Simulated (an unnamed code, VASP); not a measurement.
SnSe2 in VASP and in the unnamed code

File POSCAR:

```
SnSe2
1.0
    3.8251491970      0.0000000000      0.0000000000
   -1.9125745985      3.3126763779      0.0000000000
    0.0000000000      0.0000000000      6.2270814990
Sn Se
1 2
Direct
    0.0000000000      0.0000000000      0.0000000000
    0.3333333333      0.6666666667      0.2530781084
    0.6666666667      0.3333333333      0.7469218916
```

INCAR.step1

```
SYSTEM = SnSe2
PREC = Accurate
ENCUT = 520
EDIFF = 1E-5
ISMEAR = 0
SIGMA = 0.01
LREAL = .FALSE.
LASPH = .TRUE.
NELM = 60
ALGO = Normal
ISIF = 2
LWAVE = .TRUE.
LCHARG = .FALSE.
NBANDS = 20
GGA = PE
KPAR = 2
```

The input INCAR.step2:

```
SYSTEM = SnSe2
PREC = Accurate
ENCUT = 520
EDIFF = 1E-6
ISMEAR = 0
SIGMA = 0.01
LREAL = .FALSE.
LASPH = .TRUE.
NELM = 60
ALGO = Normal
ISIF = 2
LWAVE = .FALSE.
LCHARG = .FALSE.
GGA = PE
LHFCALC = .TRUE.
AEXX = 0.25
PRECFOCK = Normal
NBANDS = 20
ISTART = 1
KPAR = 2
```

The input KPOINTS:

```
regular mesh
0
G
  6 6 4
  0 0 0
```

Input for the unnamed code:

```yaml
crystal:
  lattice:
    - [3.825149197, 0.0, 0.0]
    - [-1.9125745985, 3.3126763779, 0.0]
    - [0.0, 0.0, 6.227081499]
  atoms:
    - { symbol: Sn, position: [0.0, 0.0, 0.0] }
    - { symbol: Se, position: [0.3333333333, 0.6666666667, 0.2530781084] }
    - { symbol: Se, position: [0.6666666667, 0.3333333333, 0.7469218916] }
kpoints:
  mp_grid: { grid: [6, 6, 4] }
  band_path:
    path:
      - [0.0, 0.0, 0.0]
      - [0.5, 0.0, 0.0]
      - [0.3333333333, 0.3333333333, 0.0]
      - [0.0, 0.0, 0.5]
      - [0.5, 0.0, 0.5]
      - [0.3333333333, 0.3333333333, 0.5]
      - [-0.088542, 0.171875, 0.0]
      - [0.0, 0.458333, 0.34375]
    npoints: 1
hamiltonian:
  xc: pbe0
scf:
  occupations: { method: fixed }
  n_extra_bands: 4
output:
  forces: true
  stress: true
  eigenvalues: true
```

Alike in both runs: task single point; functional PBE0; k mesh 6 × 6 × 4; no spin polarisation.

|  | VASP | unnamed code |
| --- | --- | --- |
| version | VASP 6.6.1 | unnamed code |
| potentials or method | VASP PAW PBE potentials, release 64 (Sn_d, Se) | plane waves, PAW |
| plane-wave cutoff (eV) | 520 | 420 |
| occupations | gaussian, width 0.01 eV | fixed |
| valence electrons in the cell | 26 | 46 |

```tsv
	VASP	unnamed code	unnamed code less VASP
gap on the k mesh at the Fermi level (eV)	2.08	2.06	-0.028
pressure (GPa)	-0.2	0.0	+0.14
traceless stress, the component that is largest in VASP (GPa)	-0.06	-0.05	+0.009
rms of the force components (eV/Å)	0.120	0.116	-0.0049
```

Atom by atom the forces differ by 0.005 eV/Å (rms over components). VASP's potentials hold 26 valence electrons a cell and the unnamed code's 46, so a difference there can come from the potentials and not from the codes. The unnamed code's warnings: stress exchange threshold loose, stress scf threshold loose.

Run times:

- unnamed code: 163 s of wall time on 2 threads of an Arm Neoverse V1, started by `dft run input.yaml --threads 2 --pin off --max-ram 2211MiB --backend cpu --events-out ev --progress --plain --runs-dir out`.

Each run was timed once on a host shared with other jobs, which can slow it. A run may also have computed things that aren't shown. The unnamed code was a development build.
